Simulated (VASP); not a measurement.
# Ge2CN4 (Pm) in VASP: single point with PBE

Aim: the single point of Ge2CN4 with PBE.

Everything below comes from runs of VASP 6.6.1. Logs are shortened: lines on timing, memory, paths and dates and some standing lists are left out, and cuts for length are marked.

## 1. The cell of the first run

Symmetry: Pm, No. 6, monoclinic system. Conventional cell: a = 7.313 Å, b = 2.924 Å, c = 7.394 Å, α = 90.00°, β = 116.97°, γ = 90.00°. Within 2.3 Å of Ge (site symmetry m) lie 4 N at 1.76 to 1.84 Å. Within 2.5 Å of Ge (site symmetry m) lie 5 N at 1.83 to 2.41 Å. Within 2.4 Å of Ge (site symmetry m) lie 4 N at 1.77 to 1.86 Å. Within 2.4 Å of Ge (site symmetry m) lie 4 N at 1.84 to 1.93 Å. Within 1.9 Å of C (site symmetry m) lie 4 N at 1.39 to 1.75 Å. Within 1.9 Å of C (site symmetry m) lie 4 N at 1.42 to 1.71 Å. N (site symmetry m) has 2 C at 1.43 to 1.44 Å and 1 Ge at 1.84 Å within 1.9 Å. N (site symmetry m) has 3 Ge at 1.80 to 1.84 Å within 2.4 Å.

## 2. Single point, PBE

File INCAR:

```
SYSTEM = Ge2CN4
PREC = Accurate
ENCUT = 520
EDIFF = 1E-6
ISMEAR = -1
SIGMA = 0.02
LREAL = .FALSE.
LASPH = .TRUE.
NELM = 80
ALGO = Normal
ISIF = 2
LWAVE = .FALSE.
LCHARG = .FALSE.
GGA = PE
NBANDS = 65
```

File KPOINTS:

```
regular mesh
0
G
  4 8 4
  0 0 0
```

File POSCAR:

```
Ge2CN4
1.0
    7.6880180720      0.0000000000     -0.0461851873
    0.0000000000      2.9236823969      0.0000000000
   -3.8841505907      0.0000000000      6.2917401645
Ge C N
4 2 8
Direct
    0.5830726418      0.5000000000      0.8300728002
    0.8527662933      0.0000000000      0.2671714562
    0.7910808498      0.0000000000      0.6227473109
    0.3753709373      0.0000000000      0.1503609322
    0.2169243394      0.5000000000      0.4174159422
    0.1832984261      0.5000000000      0.7407131295
    0.3025731384      0.5000000000      0.6430195020
    0.6556015721      0.0000000000      0.3360928641
    0.7546735497      0.5000000000      0.7348857460
    0.6407417120      0.0000000000      0.9855560307
    0.0468022076      0.0000000000      0.6513982132
    1.0042349060      0.5000000000      0.2850915917
    0.3091951352      0.0000000000      0.3682134885
    0.2836642911      0.5000000000     -0.0327390073
```

Potentials or basis: VASP PAW PBE potentials, release 64 (Ge_d, C, N).

On the command line:

```bash
cat potpaw_PBE.64/Ge_d/POTCAR potpaw_PBE.64/C/POTCAR potpaw_PBE.64/N/POTCAR > POTCAR
mpirun -np 1 vasp_std > vasp.out
```

OUTCAR:

```text
SYSTEM = Ge2CN4
   PREC = Accurate
   ENCUT = 520
   EDIFF = 1E-6
   ISMEAR = -1
   LREAL = .FALSE.
   LASPH = .TRUE.
   NELM = 80
   ISIF = 2
   GGA = PE

 ion  position               nearest neighbor table
   1  0.583  0.500  0.830-  10 1.76  10 1.76   9 1.79   7 1.84
   2  0.853  0.000  0.267-  12 1.83  12 1.83   8 1.84  10 1.84   3 2.91
   3  0.791  0.000  0.623-   9 1.77   9 1.77   8 1.80  11 1.86   2 2.91
   4  0.375  0.000  0.150-   8 1.84  14 1.86  14 1.86  13 1.93
   5  0.217  0.500  0.417-  12 1.39   7 1.43  13 1.75  13 1.75
   6  0.183  0.500  0.741-  14 1.42   7 1.44  11 1.71  11 1.71
   7  0.303  0.500  0.643-   5 1.43   6 1.44   1 1.84
   8  0.656  0.000  0.336-   3 1.80   2 1.84   4 1.84
   9  0.755  0.500  0.735-   3 1.77   3 1.77   1 1.79
  10  0.641  0.000  0.986-   1 1.76   1 1.76   2 1.84
  11  0.047  0.000  0.651-   6 1.71   6 1.71   3 1.86
  12  0.004  0.500  0.285-   5 1.39   2 1.83   2 1.83
  13  0.309  0.000  0.368-   5 1.75   5 1.75   4 1.93
  14  0.284  0.500  0.967-   6 1.42   4 1.86   4 1.86

  LATTYP: Found a simple monoclinic cell.
 ALAT       =     7.3127535709
 B/A-ratio  =     0.3998059511
 C/A-ratio  =     1.0111230366
 COS(beta)  =    -0.4534876621

  Lattice vectors:

 A1 = (   3.8038674813,   0.0000000000,   6.2455549772)
 A2 = (   0.0000000000,  -2.9236823969,   0.0000000000)
 A3 = (   3.8841505907,   0.0000000000,  -6.2917401645)

Analysis of symmetry for initial positions (statically):
=====================================================================
 Subroutine PRICEL returns:
 Original cell was already a primitive cell.

 Routine SETGRP: Setting up the symmetry group for a
 simple monoclinic supercell.

 Subroutine GETGRP returns: Found  2 space group operations
 (whereof  2 operations were pure point group operations)
 out of a pool of  4 trial point group operations.

The static configuration has the point symmetry C_1h.

Analysis of symmetry for dynamics (positions and initial velocities):
=====================================================================
 Subroutine PRICEL returns:
 Original cell was already a primitive cell.

 Routine SETGRP: Setting up the symmetry group for a
 simple monoclinic supercell.
[... 138 lines left out ...]
   TEBEG  =    0.0;   TEEND  =   0.0 temperature during run
   PSTRESS=    0.0 pullay stress
   NELECT =     104.0000    total number of electrons
   NUPDOWN=      -1.0000    fix difference up-down
   EMIN   =  10.00;   EMAX   =-10.00  energy-range for DOS
   EFERMI =   0.00;   METHOD = LEGACY
   ISMEAR =    -1;   SIGMA  =   0.02  broadening in eV -4-tet -1-fermi 0-gaus
   EFERMI_NEDOS =   21; number of points for ismear=-14 and -15
   IALGO  =     38    algorithm
   IMIX   =      4    mixing-type and parameters
     AMIX     =   0.40;   BMIX     =  1.00
     AMIX_MAG =   1.60;   BMIX_MAG =  1.00
  volume/ion in A,a.u.               =      10.06        67.92
  Fermi-wavevector in a.u.,A,eV,Ry     =   1.479513  2.795874 29.782580  2.188958
  Thomas-Fermi vector in A             =   2.593661
   LORBIT       =      0    0 simple, 1 ext, 2 COOP (PROOUT), +10 PAW based schemes
   GGA     = PE    functional components
   LHFCALC =     F    Hartree Fock is set to
   AEXX    =    0.0000 exact exchange contribution
   IVDW    =     0    specifies the selected vdW correction
   LEPSILON=     F    determine dielectric tensor
   LRPA    =     F    only Hartree local field effects (RPA)
 non-spin polarized calculation
  energy-cutoff  :      520.00
  volume of cell :      140.90
 maximum number of plane-waves:      3826
 NGX is ok and might be reduce to    60
   NGX = 29   NGY = 11   NGZ = 27

 number of electron     104.0000021 magnetization

 Free energy of the ion-electron system (eV)
  ---------------------------------------------------
  ext. energy  EPLUGINS =         0.00000000
  ---------------------------------------------------
  free energy    TOTEN  =       -96.98105761 eV

  energy without entropy =      -96.98105761  energy(sigma->0) =      -96.98105761

 E-fermi :   6.5750     XC(G=0): -11.4574

 val. band max:        6.0391417307   @ k =   0.2500   0.0000   0.2500
 cond. band min:       7.2935762202   @ k =   0.0000   0.0000   0.0000
 fundamental gap:      1.2544344896
 Fermi energy:         6.5749589604

 k-point     1 :       0.0000    0.0000    0.0000
  band No.  band energies     occupation
      1     -18.9120      2.00000
      2     -18.7534      2.00000
      3     -18.7222      2.00000
      4     -18.6758      2.00000
      5     -18.6281      2.00000
      6     -18.5883      2.00000
[... 1597 lines left out ...]
     63      13.3804      0.00000
     64      13.7424      0.00000

 [... further k-points ...]

 [bands above 64 left out]

------------------------ aborting loop because EDIFF is reached ----------------------------------------

  FORCE on cell =-STRESS in cart. coord.  units (eV):
  Direction    XX          YY          ZZ          XY          YZ          ZX
  --------------------------------------------------------------------------------------
  -------------------------------------------------------------------------------------
  Total        5.2721905      5.1937492      5.3343975      0.0000000      0.0000000     -0.0728449
  in kB       59.9514843     59.0595074     60.6588571      0.0000000      0.0000000     -0.8283392
  external PRESSURE =      59.8899496 kB  Pullay stress =       0.0000000 kB

 VOLUME and BASIS-vectors are now :
 -----------------------------------------------------------------------------
  energy-cutoff  :      520.00
  volume of cell :      140.90
      direct lattice vectors                 reciprocal lattice vectors
     7.688018072  0.000000000 -0.046185187     0.130556722  0.000000000  0.080598047
     0.000000000  2.923682397  0.000000000     0.000000000  0.342034416  0.000000000
    -3.884150591  0.000000000  6.291740165     0.000958365  0.000000000  0.159530179

 POSITION                                       TOTAL-FORCE (eV/Angst)
 -----------------------------------------------------------------------------------
      1.25855      1.46184      5.19567         0.015016      0.000000     -0.104910
      5.51835      0.00000      1.64159         0.007934      0.000000      0.130270
      3.66300      0.00000      3.88163        -0.063990      0.000000      0.052128
      2.30183      0.00000      0.92870        -0.059688      0.000000      0.007541
      0.04641      1.46184      2.61625         0.210149      0.000000     -0.059197
     -1.46784      1.46184      4.65191        -0.111715      0.000000     -0.019176
     -0.17140      1.46184      4.03174        -0.156579      0.000000     -0.144395
      3.73484      0.00000      2.08433        -0.048964      0.000000     -0.085611
      2.94754      1.46184      4.58886         0.042879      0.000000      0.197619
      1.09799      0.00000      6.17127        -0.161389      0.000000      0.104917
     -2.17031      0.00000      4.09627         0.251633      0.000000      0.070797
     -1.07478      1.46184      1.79353         0.243559      0.000000     -0.087633
      0.94690      0.00000      2.30242        -0.132073      0.000000      0.192062
     -1.57617      1.46184      6.07265        -0.036771      0.000000     -0.254412
 -----------------------------------------------------------------------------------
    total drift:                               -0.001032      0.000000     -0.001181

  FREE ENERGIE OF THE ION-ELECTRON SYSTEM (eV)
  ---------------------------------------------------
  free  energy   TOTEN  =       -96.9810576103 eV

  energy  without entropy=      -96.9810576103  energy(sigma->0) =      -96.98105761
```

OSZICAR:

```text
N       E                     dE             d eps       ncg     rms          rms(c)
DAV:   1     0.154323013758E+04    0.15432E+04   -0.44945E+04  9260   0.400E+03
DAV:   2     0.266089639693E+03   -0.12771E+04   -0.11953E+04  6516   0.115E+03
DAV:   3    -0.746931969433E+02   -0.34078E+03   -0.32776E+03  7238   0.291E+02
DAV:   4    -0.108205719193E+03   -0.33513E+02   -0.33024E+02  8058   0.106E+02
DAV:   5    -0.109455918478E+03   -0.12502E+01   -0.12419E+01  8168   0.201E+01    0.221E+01
DAV:   6    -0.969506590951E+02    0.12505E+02   -0.39669E+01 10480   0.508E+01    0.847E+00
DAV:   7    -0.970547008013E+02   -0.10404E+00   -0.50309E+00  8640   0.114E+01    0.537E+00
DAV:   8    -0.969857173695E+02    0.68983E-01   -0.47624E-01  9463   0.716E+00    0.199E+00
DAV:   9    -0.969800998855E+02    0.56175E-02   -0.94079E-02  8128   0.255E+00    0.432E-01
DAV:  10    -0.969802795345E+02   -0.17965E-03   -0.27469E-02  9661   0.128E+00    0.276E-01
DAV:  11    -0.969807442430E+02   -0.46471E-03   -0.49651E-03  8464   0.507E-01    0.115E-01
DAV:  12    -0.969809854038E+02   -0.24116E-03   -0.61082E-04  8334   0.268E-01    0.519E-02
DAV:  13    -0.969810462458E+02   -0.60842E-04   -0.14187E-04  7736   0.130E-01    0.171E-02
DAV:  14    -0.969810550928E+02   -0.88470E-05   -0.34460E-05  9296   0.654E-02    0.723E-03
DAV:  15    -0.969810568498E+02   -0.17569E-05   -0.65862E-06  7736   0.290E-02    0.307E-03
DAV:  16    -0.969810576103E+02   -0.76050E-06   -0.12929E-06  5344   0.183E-02
   1 F= -.96981058E+02 E0= -.96981058E+02  d E =-.178582E-12
```

Wall time 17 min (1 thread of Intel Xeon 8259CL, shared host); peak memory 0.48 GiB.

What came out:

* Free energy: -96.9811 eV
* Pressure: 6.0 GPa
* Largest force: 0.261 eV/Å
* Band gap on the k mesh: 1.25 eV (least direct gap 1.29 eV)

Forces in eV/Å, atoms in the order of the input:
```
Ge   0.015  0.000 -0.105
Ge   0.008  0.000  0.130
Ge  -0.064  0.000  0.052
Ge  -0.060  0.000  0.008
C    0.210  0.000 -0.059
C   -0.112  0.000 -0.019
N   -0.157  0.000 -0.144
N   -0.049  0.000 -0.086
N    0.043  0.000  0.198
N   -0.161  0.000  0.105
N    0.252  0.000  0.071
N    0.244  0.000 -0.088
N   -0.132  0.000  0.192
N   -0.037  0.000 -0.254
```

Stress tensor (GPa, compression positive):
```
 6.00  0.00 -0.08
 0.00  5.91  0.00
-0.08  0.00  6.07
```

Caveat: the cell stands under pressure. A k mesh can miss the band edges.
